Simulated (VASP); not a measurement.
## Rh: electric field gradients with LDA

The system is Rh, a slab with vacuum.

```
Rh
1.0
     2.68397    0.00000    0.00000
    -2.68397    2.68397    0.00000
     0.00000    0.00000   22.48925
Rh
6
Direct
  0.00000 0.00000 0.70339
  0.00000 0.50000 0.62473
  0.00000 0.00000 0.54219
  0.00000 0.50000 0.45781
  0.00000 0.00000 0.37527
  0.00000 0.50000 0.29661
```

```yaml
Program: VASP 6.6.1
Task: electric field gradients
Functional: LDA
Potentials_or_basis: VASP PAW LDA potentials, release 64 (Rh_pv)
Cutoff: 520 eV
k_mesh: 20 × 20 × 1
Occupations: fermi-dirac, width 0.05 eV
Spin: no spin polarisation
Dipole_correction: no
Further_INCAR_settings: ALGO = Normal; EDIFF = 1e-08; NBANDS = 54
```

| Property | Result |
| --- | --- |
| Largest force | 0.212 eV/Å |
| Band gap on the k mesh | zero (bands 45 and 46 overlap by 1.71 eV) |
| Largest electric field gradient by atom | Rh +38.0, -16.8, +6.2 (each value once) V/Å² |

Forces in eV/Å, atoms in the order of the input:
```
Rh   0.000  0.000  0.065
Rh   0.000  0.000 -0.029
Rh   0.000  0.000 -0.212
Rh   0.000  0.000  0.212
Rh   0.000  0.000  0.029
Rh   0.000  0.000 -0.065
```

Levels at points of the mesh, in eV from the Fermi level:
| k point | band 42 | band 43 | band 44 | band 45 | band 46 | band 47 |
| --- | --- | --- | --- | --- | --- | --- |
| (0.00, 0.00, 0.00) | -0.94 | -0.68 | -0.68 | -0.39 | 0.13 | 0.14 |
| (0.50, 0.00, 0.00) | 0.45 | 0.82 | 0.82 | 0.98 | 0.98 | 1.42 |
| (0.00, 0.50, 0.00) | -0.66 | -0.08 | -0.08 | 0.21 | 0.21 | 0.62 |

Electric field gradients, principal values (V/Å²):
| atom | least | middle | greatest (by size) |
| --- | --- | --- | --- |
| 1 Rh | -19.002 | -19.006 | 38.008 |
| 2 Rh | 8.403 | 8.407 | -16.810 |
| 3 Rh | -3.075 | -3.079 | 6.154 |
| 4 Rh | -3.075 | -3.079 | 6.154 |
| 5 Rh | 8.403 | 8.407 | -16.810 |
| 6 Rh | -19.002 | -19.006 | 38.008 |

Wall time 10 min on 1 thread of Intel(R) Xeon(R) 6975P-C (Granite Rapids) (shared host), peak memory 0.49 GiB.

Caveat: there is no dipole correction, which matters where the two faces differ; without QUAD_EFG the Cq values of the log hold for a quadrupole moment of 1 mb, not for the nuclei.
